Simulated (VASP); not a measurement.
# Ti3AlN4 (P4/mmm) in VASP: further runs

Runs on Ti3AlN4. Level: PBE. Tasks: single point.

Program: VASP 6.6.1. These are calculated values, not measurements. Logs are shortened: lines on timing, memory, paths and dates and some standing lists are left out, and cuts for length are marked.

**1. The cell of the first run**

Symmetry: P4/mmm, No. 123, tetragonal system. The conventional cell has a = 2.974 Å, b = 2.974 Å, c = 8.463 Å, α = 90.00°, β = 90.00°, γ = 90.00°. Within 2.8 Å of Ti (site symmetry 4/mmm) lie 6 N at 2.10 to 2.20 Å. Ti (site symmetry 4mm) has 6 N at 2.05 to 2.18 Å within 2.7 Å. Al (site symmetry 4/mmm) has 6 N at 2.03 to 2.10 Å within 2.7 Å. Within 2.7 Å of N (site symmetry 4mm) lie 1 Al at 2.03 Å and 5 Ti at 2.11 to 2.20 Å. N (site symmetry 4/mmm) has 4 Al at 2.10 Å and 2 Ti at 2.18 Å within 2.8 Å. N (site symmetry 4/mmm) has 6 Ti at 2.05 to 2.10 Å within 2.7 Å.

**2. Single point, PBE**

INCAR

```
PREC = Accurate
ENCUT = 520
EDIFF = 1E-7
ISMEAR = 0
SIGMA = 0.1
LREAL = False
LASPH = True
NELM = 100
ALGO = Fast
ISIF = 2
LWAVE = False
LCHARG = False
GGA = PE
NBANDS = 40
```

KPOINTS

```
Automatic mesh
0
Gamma
  12 12 6
```

POSCAR

```
Ti3AlN4
1.0
    2.9736551000      0.0000000000      0.0000000000
    0.0000000000      2.9736551000      0.0000000000
    0.0000000000      0.0000000000      8.4631224000
Ti Al N
3 1 4
Direct
    0.0000000000      0.0000000000      0.0000000000
    0.5000000000      0.5000000000      0.2427080000
    0.5000000000      0.5000000000      0.7572920000
    0.0000000000      0.0000000000      0.5000000000
    0.0000000000      0.0000000000      0.2596180000
    0.5000000000      0.5000000000      0.5000000000
    0.0000000000      0.0000000000      0.7403820000
    0.5000000000      0.5000000000      0.0000000000
```

Potentials or basis: VASP PAW PBE potentials, release 64 (Ti_sv, Al, N).

Started as:

```
cat potpaw_PBE.64/Ti_sv/POTCAR potpaw_PBE.64/Al/POTCAR potpaw_PBE.64/N/POTCAR > POTCAR
mpirun -np 1 vasp_std > vasp.out
```

OUTCAR:

```text
PREC = Accurate
   ENCUT = 520
   EDIFF = 1E-7
   ISMEAR = 0
   LREAL = False
   LASPH = True
   NELM = 100
   ISIF = 2
   GGA = PE

 ion  position               nearest neighbor table
   1  0.000  0.000  0.000-   8 2.10   8 2.10   8 2.10   8 2.10   5 2.20   7 2.20
   2  0.500  0.500  0.243-   8 2.05   5 2.11   5 2.11   5 2.11   5 2.11   6 2.18   4 3.03   4 3.03
                             4 3.03   4 3.03
   3  0.500  0.500  0.757-   8 2.05   7 2.11   7 2.11   7 2.11   7 2.11   6 2.18   4 3.03   4 3.03
                             4 3.03   4 3.03
   4  0.000  0.000  0.500-   5 2.03   7 2.03   6 2.10   6 2.10   6 2.10   6 2.10   3 3.03   3 3.03
                             2 3.03   3 3.03   2 3.03   2 3.03   3 3.03   2 3.03
   5  0.000  0.000  0.260-   4 2.03   2 2.11   2 2.11   2 2.11   2 2.11   1 2.20
   6  0.500  0.500  0.500-   4 2.10   4 2.10   4 2.10   4 2.10   2 2.18   3 2.18
   7  0.000  0.000  0.740-   4 2.03   3 2.11   3 2.11   3 2.11   3 2.11   1 2.20
   8  0.500  0.500  0.000-   2 2.05   3 2.05   1 2.10   1 2.10   1 2.10   1 2.10

  LATTYP: Found a simple tetragonal cell.
 ALAT       =     2.9736551000
 C/A-ratio  =     2.8460336237

  Lattice vectors:

 A1 = (   2.9736551000,   0.0000000000,   0.0000000000)
 A2 = (   0.0000000000,   2.9736551000,   0.0000000000)
 A3 = (   0.0000000000,   0.0000000000,   8.4631224000)

Analysis of symmetry for initial positions (statically):
=====================================================================
 Subroutine PRICEL returns:
 Original cell was already a primitive cell.

 Routine SETGRP: Setting up the symmetry group for a
 simple tetragonal supercell.

 Subroutine GETGRP returns: Found 16 space group operations
 (whereof 16 operations were pure point group operations)
 out of a pool of 16 trial point group operations.

The static configuration has the point symmetry D_4h.

Analysis of symmetry for dynamics (positions and initial velocities):
=====================================================================
 Subroutine PRICEL returns:
 Original cell was already a primitive cell.

 Routine SETGRP: Setting up the symmetry group for a
 simple tetragonal supercell.

 Subroutine GETGRP returns: Found 16 space group operations
 (whereof 16 operations were pure point group operations)
 out of a pool of 16 trial point group operations.

The dynamic configuration has the point symmetry D_4h.

 Subroutine INISYM returns: Found 16 space group operations
[... 115 lines left out ...]
   ISIF   =      2    stress and relaxation
   ISYM   =      2    0-nonsym 1-usesym 2-fastsym
   POTIM  = 0.5000    time-step for ionic-motion
   TEBEG  =    0.0;   TEEND  =   0.0 temperature during run
   PSTRESS=    0.0 pullay stress
   NELECT =      59.0000    total number of electrons
   NUPDOWN=      -1.0000    fix difference up-down
   EMIN   =  10.00;   EMAX   =-10.00  energy-range for DOS
   EFERMI =   0.00;   METHOD = LEGACY
   ISMEAR =     0;   SIGMA  =   0.10  broadening in eV -4-tet -1-fermi 0-gaus
   EFERMI_NEDOS =   21; number of points for ismear=-14 and -15
   IALGO  =     68    algorithm
   IMIX   =      4    mixing-type and parameters
     AMIX     =   0.40;   BMIX     =  1.00
     AMIX_MAG =   1.60;   BMIX_MAG =  1.00
  volume/ion in A,a.u.               =       9.35        63.13
  Fermi-wavevector in a.u.,A,eV,Ry     =   1.512359  2.857944 31.119650  2.287230
  Thomas-Fermi vector in A             =   2.622294
   LORBIT       =      0    0 simple, 1 ext, 2 COOP (PROOUT), +10 PAW based schemes
   GGA     = PE    functional components
   LHFCALC =     F    Hartree Fock is set to
   AEXX    =    0.0000 exact exchange contribution
   IVDW    =     0    specifies the selected vdW correction
   LEPSILON=     F    determine dielectric tensor
   LRPA    =     F    only Hartree local field effects (RPA)
 non-spin polarized calculation
 RMM-DIIS sequential band-by-band and
 Gauss-broadening in eV      SIGMA  =   0.10
  energy-cutoff  :      520.00
  volume of cell :       74.84
 maximum number of plane-waves:      2040
 NGX is ok and might be reduce to    24

 number of electron      58.9999976 magnetization

 Free energy of the ion-electron system (eV)
  ---------------------------------------------------
  ext. energy  EPLUGINS =         0.00000000
  ---------------------------------------------------
  free energy    TOTEN  =       -73.05624916 eV

  energy without entropy =      -73.04566795  energy(sigma->0) =      -73.05095855

 E-fermi :  11.2672     XC(G=0): -12.7770

 val. band max:       11.2575900029   @ k =   0.5000   0.1667   0.1667
 cond. band min:      11.2856627036   @ k =   0.5000   0.1667   0.0000
 fundamental gap:      0.0280727006
 Fermi energy:        11.2671710326

 k-point     1 :       0.0000    0.0000    0.0000
  band No.  band energies     occupation
      1     -46.5612      2.00000
      2     -46.5451      2.00000
      3     -46.3398      2.00000
      4     -22.9953      2.00000
      5     -22.8916      2.00000
      6     -22.7133      2.00000
[... 1021 lines left out ...]
     39      14.1324      0.00000
     40      14.9692      0.00000

 [... further k-points ...]

------------------------ aborting loop because EDIFF is reached ----------------------------------------

  FORCE on cell =-STRESS in cart. coord.  units (eV):
  Direction    XX          YY          ZZ          XY          YZ          ZX
  --------------------------------------------------------------------------------------
  -------------------------------------------------------------------------------------
  Total        0.1370790      0.1370790      0.1150831      0.0000000      0.0000000      0.0000000
  in kB        2.9347398      2.9347398      2.4638272      0.0000000      0.0000000      0.0000000
  external PRESSURE =       2.7777689 kB  Pullay stress =       0.0000000 kB

 VOLUME and BASIS-vectors are now :
 -----------------------------------------------------------------------------
  energy-cutoff  :      520.00
  volume of cell :       74.84
      direct lattice vectors                 reciprocal lattice vectors
     2.973655100  0.000000000  0.000000000     0.336286478  0.000000000  0.000000000
     0.000000000  2.973655100  0.000000000     0.000000000  0.336286478  0.000000000
     0.000000000  0.000000000  8.463122400     0.000000000  0.000000000  0.118159700

 POSITION                                       TOTAL-FORCE (eV/Angst)
 -----------------------------------------------------------------------------------
      0.00000      0.00000      0.00000         0.000000     -0.000000      0.000000
      1.48683      1.48683      2.05407        -0.000000      0.000000      0.008582
      1.48683      1.48683      6.40905         0.000000      0.000000     -0.008582
      0.00000      0.00000      4.23156         0.000000     -0.000000      0.000000
      0.00000      0.00000      2.19718        -0.000000     -0.000000      0.015740
      1.48683      1.48683      4.23156         0.000000     -0.000000      0.000000
      0.00000      0.00000      6.26594         0.000000      0.000000     -0.015740
      1.48683      1.48683      0.00000         0.000000     -0.000000      0.000000
 -----------------------------------------------------------------------------------
    total drift:                               -0.000000     -0.000000      0.000000

  FREE ENERGIE OF THE ION-ELECTRON SYSTEM (eV)
  ---------------------------------------------------
  free  energy   TOTEN  =       -73.0562491589 eV

  energy  without entropy=      -73.0456679504  energy(sigma->0) =      -73.05095855
```

OSZICAR:

```text
N       E                     dE             d eps       ncg     rms          rms(c)
DAV:   1     0.781055563982E+03    0.78106E+03   -0.28157E+04  8960   0.175E+03
DAV:   2     0.373400107737E+02   -0.74372E+03   -0.71009E+03  9136   0.539E+02
DAV:   3    -0.815789577069E+02   -0.11892E+03   -0.11566E+03 12232   0.190E+02
[... 12 lines left out ...]
RMM:  73    -0.730562484330E+02   -0.43838E-06   -0.56297E-06  9500   0.376E-03    0.185E-03
RMM:  74    -0.730562484306E+02    0.24038E-08   -0.12042E-06  9830   0.383E-03    0.185E-03
RMM:  75    -0.730562488423E+02   -0.41175E-06   -0.52675E-06  9468   0.374E-03    0.188E-03
RMM:  76    -0.730562488316E+02    0.10665E-07   -0.10816E-06 10382   0.390E-03    0.133E-03
RMM:  77    -0.730562491623E+02   -0.33068E-06   -0.43568E-06  9869   0.375E-03    0.132E-03
RMM:  78    -0.730562491589E+02    0.34752E-08   -0.96344E-07  9399   0.365E-03
   1 F= -.73056249E+02 E0= -.73050959E+02  d E =-.105812E-01
```

stdout:

```text
POSCAR found type information on POSCAR TiAlN
[... 35 lines left out ...]
 num prob  num prob  num prob  num prob  num prob  num prob  num prob  num prob  num prob  num prob  num prob  num prob  num prob  num prob  num prob  num prob  num prob  num prob  num prob  num prob  num prob  num prob  num prob  num prob  num prob  num prob  num prob  num prob  num prob  num prob  num prob  num prob  num prob  num prob  num prob  num prob  num prob  num prob  num prob  num prob  num prob  num prob  num prob  num prob  num prob  num prob  num prob  num prob  num prob  num prob  num prob  num prob  num prob  num prob  num prob  num prob  num prob  num prob  num prob  num prob  num prob  num prob  num prob  num prob  num prob  num prob  num prob  num prob  num prob  num prob  num prob  num prob  num prob  num prob  num prob  num prob  num prob  num prob  num prob  num prob  num prob  num prob  num prob  num prob  num prob  num prob  num prob  num prob  num prob  num prob  num prob
```

Run time: 37 min. Hardware: 1 thread of Oxide Virtual Turin-like, shared host; peak memory 0.35 GiB.

What came out:

```
Free energy            : -73.0562 eV
Pressure               : 0.3 GPa
Largest force          : 0.016 eV/Å
Band gap on the k mesh : zero (an odd number of electrons rules out a gap without spin polarisation)
```

Forces in eV/Å, atoms in the order of the input:
```
Ti   0.000  0.000  0.000
Ti   0.000  0.000  0.009
Ti   0.000  0.000 -0.009
Al   0.000  0.000  0.000
N    0.000  0.000  0.016
N    0.000  0.000  0.000
N    0.000  0.000 -0.016
N    0.000  0.000  0.000
```

Levels at points of the mesh, in eV from the Fermi level:
| k point | band 28 | band 29 | band 30 | band 31 | band 32 | band 33 |
| --- | --- | --- | --- | --- | --- | --- |
| (0.00, 0.00, 0.00) | -1.82 | -1.82 | -1.79 | -1.02 | -0.21 | -0.21 |
| (0.50, 0.00, 0.00) | -2.70 | 0.99 | 1.42 | 1.48 | 1.80 | 1.81 |
| (0.50, 0.50, 0.00) | -2.80 | -2.62 | -2.62 | 1.01 | 1.01 | 1.84 |
| (0.00, 0.00, 0.50) | -2.26 | -2.26 | -2.05 | -0.97 | 0.27 | 0.27 |
| (0.50, 0.00, 0.50) | -2.73 | 1.32 | 1.40 | 1.41 | 1.44 | 1.46 |
| (0.50, 0.50, 0.50) | -3.65 | -1.65 | -1.65 | 0.32 | 0.32 | 2.31 |

Caveat: an odd number of electrons without spin polarisation forces a metal; a magnetic or distorted state may lie lower.

**3. Single point, PBE, collinear spin**

INCAR

```
PREC     = Accurate       # precision mode
ENCUT    = 520            # plane-wave cutoff, eV
EDIFF    = 1E-6           # SCF threshold, eV
ISMEAR   = 0              # smearing method
SIGMA    = 0.1            # smearing width, eV
LREAL    = False          # projectors in reciprocal space
LASPH    = True           # aspherical terms in the spheres
NELM     = 150            # most SCF steps
ALGO     = Normal         # electronic algorithm
ISIF     = 2              # what is computed and relaxed
LWAVE    = False          # write WAVECAR
LCHARG   = False          # write CHGCAR
ISPIN    = 2              # spin polarisation
MAGMOM   = 1 1 1 0 0 0 0 0 # initial moments
LORBIT   = 11             # projections on sites
LMAXMIX  = 4              # l up to which the mixer works
GGA      = PE             # functional
NBANDS   = 44             # bands
```

KPOINTS

```
regular mesh
0
Gamma
  6 6 2
```

POSCAR is that of step 2.

Potentials or basis: VASP PAW PBE potentials, release 64 (Ti_sv, Al, N).

Started as:

```
cat potpaw_PBE.64/Ti_sv/POTCAR potpaw_PBE.64/Al/POTCAR potpaw_PBE.64/N/POTCAR > POTCAR
mpirun -np 1 vasp_std > vasp.out
```

OUTCAR:

```text
PREC = Accurate
   ENCUT = 520
   EDIFF = 1E-6
   ISMEAR = 0
   LREAL = False
   LASPH = True
   NELM = 150
   ISIF = 2
   ISPIN = 2
   LORBIT = 11
   GGA = PE

 ion  position               nearest neighbor table
   1  0.000  0.000  0.000-   8 2.10   8 2.10   8 2.10   8 2.10   5 2.20   7 2.20
   2  0.500  0.500  0.243-   8 2.05   5 2.11   5 2.11   5 2.11   5 2.11   6 2.18   4 3.03   4 3.03
                             4 3.03   4 3.03
   3  0.500  0.500  0.757-   8 2.05   7 2.11   7 2.11   7 2.11   7 2.11   6 2.18   4 3.03   4 3.03
                             4 3.03   4 3.03
   4  0.000  0.000  0.500-   5 2.03   7 2.03   6 2.10   6 2.10   6 2.10   6 2.10   3 3.03   3 3.03
                             2 3.03   3 3.03   2 3.03   2 3.03   3 3.03   2 3.03
   5  0.000  0.000  0.260-   4 2.03   2 2.11   2 2.11   2 2.11   2 2.11   1 2.20
   6  0.500  0.500  0.500-   4 2.10   4 2.10   4 2.10   4 2.10   2 2.18   3 2.18
   7  0.000  0.000  0.740-   4 2.03   3 2.11   3 2.11   3 2.11   3 2.11   1 2.20
   8  0.500  0.500  0.000-   2 2.05   3 2.05   1 2.10   1 2.10   1 2.10   1 2.10

  LATTYP: Found a simple tetragonal cell.
 ALAT       =     2.9736551000
 C/A-ratio  =     2.8460336237

  Lattice vectors:

 A1 = (   2.9736551000,   0.0000000000,   0.0000000000)
 A2 = (   0.0000000000,   2.9736551000,   0.0000000000)
 A3 = (   0.0000000000,   0.0000000000,   8.4631224000)

Analysis of symmetry for initial positions (statically):
=====================================================================
 Subroutine PRICEL returns:
 Original cell was already a primitive cell.

 Routine SETGRP: Setting up the symmetry group for a
 simple tetragonal supercell.

 Subroutine GETGRP returns: Found 16 space group operations
 (whereof 16 operations were pure point group operations)
 out of a pool of 16 trial point group operations.

The static configuration has the point symmetry D_4h.

Analysis of symmetry for dynamics (positions and initial velocities):
=====================================================================
 Subroutine PRICEL returns:
[... 1073 lines left out ...]
 k-point     1 :       0.0000    0.0000    0.0000
  band No.  band energies     occupation
      1     -46.5664      1.00000
      2     -46.5520      1.00000
      3     -46.3196      1.00000
      4     -22.9985      1.00000
      5     -22.8999      1.00000
      6     -22.7138      1.00000
[... 869 lines left out ...]
     40      14.5802      0.00000
     41      14.6163      0.00000
 [bands above 41 left out]

------------------------ aborting loop because EDIFF is reached ----------------------------------------

  FORCE on cell =-STRESS in cart. coord.  units (eV):
  Direction    XX          YY          ZZ          XY          YZ          ZX
  --------------------------------------------------------------------------------------
  -------------------------------------------------------------------------------------
  Total        0.1826291      0.1826291      0.1793061      0.0000000      0.0000000      0.0000000
  in kB        3.9099274      3.9099274      3.8387852      0.0000000      0.0000000      0.0000000
  external PRESSURE =       3.8862134 kB  Pullay stress =       0.0000000 kB

 VOLUME and BASIS-vectors are now :
 -----------------------------------------------------------------------------
  energy-cutoff  :      520.00
  volume of cell :       74.84
      direct lattice vectors                 reciprocal lattice vectors
     2.973655100  0.000000000  0.000000000     0.336286478  0.000000000  0.000000000
     0.000000000  2.973655100  0.000000000     0.000000000  0.336286478  0.000000000
     0.000000000  0.000000000  8.463122400     0.000000000  0.000000000  0.118159700

 POSITION                                       TOTAL-FORCE (eV/Angst)
 -----------------------------------------------------------------------------------
      0.00000      0.00000      0.00000         0.000000     -0.000000     -0.000000
      1.48683      1.48683      2.05407        -0.000000      0.000000     -0.027286
      1.48683      1.48683      6.40905         0.000000      0.000000      0.027286
      0.00000      0.00000      4.23156         0.000000     -0.000000     -0.000000
      0.00000      0.00000      2.19718         0.000000     -0.000000      0.053028
      1.48683      1.48683      4.23156         0.000000     -0.000000     -0.000000
      0.00000      0.00000      6.26594         0.000000     -0.000000     -0.053028
      1.48683      1.48683      0.00000         0.000000     -0.000000     -0.000000
 -----------------------------------------------------------------------------------
    total drift:                                0.000000     -0.000000      0.000000

  FREE ENERGIE OF THE ION-ELECTRON SYSTEM (eV)
  ---------------------------------------------------
  free  energy   TOTEN  =       -73.0275213282 eV

  energy  without entropy=      -73.0123440209  energy(sigma->0) =      -73.01993267

 total charge

# of ion       s       p       d       tot
------------------------------------------
    1        2.179   6.223   2.026  10.428
    2        2.193   6.243   1.955  10.391
    3        2.193   6.243   1.955  10.391
    4        0.308   0.356   0.000   0.663
    5        1.243   2.528   0.000   3.771
    6        1.222   2.537   0.000   3.759
    7        1.243   2.528   0.000   3.771
    8        1.251   2.528   0.000   3.779
--------------------------------------------------
tot         11.833  29.185   5.935  46.953

 magnetization (x)

# of ion       s       p       d       tot
------------------------------------------
    1        0.000   0.000   0.000   0.000
    2        0.000   0.000   0.000   0.000
    3        0.000   0.000   0.000   0.000
    4        0.000   0.000   0.000   0.000
    5       -0.000  -0.000   0.000  -0.000
    6       -0.000  -0.000   0.000  -0.000
    7       -0.000  -0.000   0.000  -0.000
    8       -0.000  -0.000   0.000  -0.000
--------------------------------------------------
tot          0.000  -0.000   0.000   0.000
```

stdout:

```text
POSCAR found type information on POSCAR TiAlN
 POSCAR found :  3 types and       8 ions
 scaLAPACK will be used
 LDA part: xc-table for (Slater+PW92), standard interpolation
 POSCAR, INCAR and KPOINTS ok, starting setup
 FFT: planning ... GRIDC
 FFT: planning ... GRID_SOFT
 FFT: planning ... GRID
 WAVECAR not read
 entering main loop
```

Wall time 2.1 min (1 thread of Oxide Virtual Turin-like, shared host); peak memory 0.23 GiB.

Results:

| Quantity | Value |
| --- | --- |
| Free energy | -73.0275 eV |
| Pressure | 0.4 GPa |
| Largest force | 0.053 eV/Å |
| Net moment | 0.00 μB per cell |
| Valence electrons inside the program's atomic spheres | Ti 10.43, 10.39 (each value once); Al 0.66; N 3.77, 3.76, 3.78 (each value once) |

Forces on the atoms (eV/Å):
```
Ti   0.000  0.000  0.000
Ti   0.000  0.000 -0.027
Ti   0.000  0.000  0.027
Al   0.000  0.000  0.000
N    0.000  0.000  0.053
N    0.000  0.000  0.000
N    0.000  0.000 -0.053
N    0.000  0.000  0.000
```

Caveat: the k points lie up to 0.37 Å⁻¹ apart.

(Part 1 of 2 ends here.)

The gap in the log of VASP goes by the Fermi energy; the results here count the filled bands.